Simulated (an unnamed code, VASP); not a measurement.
**One calculation of HgTe, two programs**

File INCAR:

```
SYSTEM = HgTe
PREC = Accurate ; ENCUT = 520
EDIFF = 1E-7 ; ISMEAR = 0
SIGMA = 0.02 ; LREAL = .False.
LASPH = .True. ; NELM = 100
ALGO = Normal ; ISIF = 2
LWAVE = .False. ; LCHARG = .False.
GGA = PS ; NBANDS = 36
```

KPOINTS

```
regular mesh
0
Gamma
  6 6 2
  0 0 0
```

File POSCAR:

```
HgTe
1.0
    4.6424429264      0.0059962511     -0.0007900577
   -2.3160285574      3.9718876761     -0.0128835687
   -0.0017688822     -0.0343290411     10.3483959056
Hg Te
3 3
Direct
    0.2920638526      0.2804832855     -0.0052256170
   -0.0067127915      0.6882725867      0.6532619996
    0.7269363640     -0.0221242107      0.3383654017
    0.4869528383      0.4755015998      0.4779970441
   -0.0017552248      0.5183156589      0.1756623985
    0.4991542618     -0.0173562254      0.8372897504
```

Input for the unnamed code:

```yaml
crystal:
  lattice:
    - [4.6424429264, 0.0059962511, -0.0007900577]
    - [-2.3160285574, 3.9718876761, -0.0128835687]
    - [-0.0017688822, -0.0343290411, 10.3483959056]
  atoms:
    - { symbol: Hg, position: [0.2920638526, 0.2804832855, -0.005225617] }
    - { symbol: Hg, position: [-0.0067127915, 0.6882725867, 0.6532619996] }
    - { symbol: Hg, position: [0.726936364, -0.0221242107, 0.3383654017] }
    - { symbol: Te, position: [0.4869528383, 0.4755015998, 0.4779970441] }
    - { symbol: Te, position: [-0.0017552248, 0.5183156589, 0.1756623985] }
    - { symbol: Te, position: [0.4991542618, -0.0173562254, 0.8372897504] }
basis:
  ecutwfc: 420
kpoints:
  mp_grid: { grid: [6, 6, 2] }
hamiltonian:
  xc: pbesol
scf:
  occupations: { method: gaussian, width: 0.02 }
output:
  forces: true
  stress: true
  eigenvalues: true
```

Change from the starting cell: kmesh displaced: [6, 6, 2] Gamma-centred.

Alike in both runs: task single point; functional PBEsol; k mesh 6 × 6 × 2; occupations gaussian, width 0.02 eV; no spin polarisation.

```csv
,VASP,unnamed code
version,VASP 6.6.1,unnamed code
potentials or method,"VASP PAW PBE potentials, release 64 (Hg, Te), cutoff 520 eV","scalar-relativistic, plane waves, PAW"
valence electrons in the cell,54,108
```

|  | VASP | unnamed code | unnamed code less VASP |
| --- | --- | --- | --- |
| gap on the k mesh at the Fermi level (eV) | 0.32 | 0.33 | +0.012 |
| least direct gap on the mesh (eV) | 0.94 | 0.96 | +0.013 |
| pressure (GPa) | 0.6 | 0.4 | -0.21 |
| traceless stress, the component that is largest in VASP (GPa) | -2.26 | -2.21 | +0.053 |
| rms of the force components (eV/Å) | 0.967 | 0.942 | -0.0251 |

VASP's potentials were made for PBE, not for PBEsol. Atom by atom the forces differ by 0.033 eV/Å (rms over components). VASP's potentials hold 54 valence electrons a cell and the unnamed code's 108, so a difference there can come from the potentials and not from the codes.

Neither program's run includes spin-orbit coupling.

Time and hardware:

|  | unnamed code | VASP |
| --- | --- | --- |
| wall time | 42 s | not given |
| run on | 1 thread | 1 core |
| processor | Arm Neoverse V1 | AMD EPYC 7571 |
| launch command | `dft run input.yaml --threads 1 --pin off --max-ram 2560MiB --backend cpu --events-out ev --progress --plain --runs-dir out` | `mpirun -np 1 vasp_std > vasp.out` |

Each time is that of a single run on a host shared with other jobs, which can slow it. A time includes anything else that the run computed. The unnamed code was a development build. These times show the scale of the cost.
